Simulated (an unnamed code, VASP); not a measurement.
Two plane-wave programs on Cs2Be

Contents of INCAR:

```
PREC     = Accurate       # precision mode
ENCUT    = 600            # plane-wave cutoff, eV
EDIFF    = 1E-6           # SCF threshold, eV
ISMEAR   = 0              # smearing method
SIGMA    = 0.1            # smearing width, eV
LREAL    = F              # projectors in reciprocal space
LASPH    = T              # aspherical terms in the spheres
NELM     = 80             # most SCF steps
ALGO     = Fast           # electronic algorithm
ISIF     = 3              # what is computed and relaxed
LWAVE    = F              # write WAVECAR
LCHARG   = F              # write CHGCAR
GGA      = PE             # functional
IBRION   = 2              # ionic algorithm
NSW      = 100            # ionic steps
EDIFFG   = -0.01          # ionic threshold
```

File KPOINTS:

```
regular mesh
0
Gamma
  10 10 10
```

File POSCAR:

```
Cs2Be
1.0
    0.0000000000      4.4525576711      4.4525576711
    4.4525576711      0.0000000000      4.4525576711
    4.4525576711      4.4525576711      0.0000000000
Cs Be
2 1
Direct
    0.2500000000      0.2500000000      0.2500000000
    0.7500000000      0.7500000000      0.7500000000
    0.0000000000      0.0000000000      0.0000000000
```

Input for the unnamed code:

```yaml
crystal:
  lattice:
    - [0.0, 4.4525576711, 4.4525576711]
    - [4.4525576711, 0.0, 4.4525576711]
    - [4.4525576711, 4.4525576711, 0.0]
  atoms:
    - { symbol: Cs, position: [0.25, 0.25, 0.25] }
    - { symbol: Cs, position: [0.75, 0.75, 0.75] }
    - { symbol: Be, position: [0.0, 0.0, 0.0] }
basis:
  ecutwfc: 420
kpoints:
  mp_grid: { grid: [10, 10, 10] }
hamiltonian:
  xc: pbe
scf:
  occupations: { method: gaussian, width: 0.1 }
output:
  forces: true
  stress: true
  eigenvalues: true
relax:
  adjacent_minimum: "off"
  f_tol: 0.01
  max_steps: 80
  cell: { stress_tol: 0.05 }
```

Alike in both runs: task relaxation of cell and atoms; functional PBE; k mesh 10 × 10 × 10; occupations gaussian, width 0.1 eV; no spin polarisation.

|  | VASP | unnamed code |
| --- | --- | --- |
| version | VASP 6.6.1 | unnamed code |
| potentials or method | VASP PAW PBE potentials, release 64 (Cs_sv, Be) | scalar-relativistic, plane waves, PAW |
| plane-wave cutoff (eV) | 600 | 420 |
| valence electrons in the cell | 20 | 20 |

VASP gave:

| Quantity | Value |
| --- | --- |
| gap on the k mesh at the Fermi level, each at its own relaxed structure (eV) | none |
| relaxed volume (Å³/atom) | 62.50 |
| relaxed length of the cell vector where the two differ most in proportion (Å) | 6.425 |

Problem. What did the unnamed code give for the same quantities?

Solution. gap on the k mesh at the Fermi level, each at its own relaxed structure (eV): none; relaxed volume (Å³/atom): 62.33; relaxed length of the cell vector where the two differ most in proportion (Å): 6.419.

A gap of «none» marks a metal or a gap that the smearing closes.

Spin-orbit coupling is off throughout.

How long it took:

- unnamed code: 15 s of wall time on 1 thread of an Intel Xeon 6975P-C (Granite Rapids), started by `dft run input.yaml --threads 1 --pin off --max-ram 2560MiB --backend cpu --events-out ev --progress --plain --runs-dir out`.

Each run was timed once on a host shared with other jobs, which can slow it. The unnamed code's time covers its whole relaxation, of 4 steps. The unnamed code was a development build.
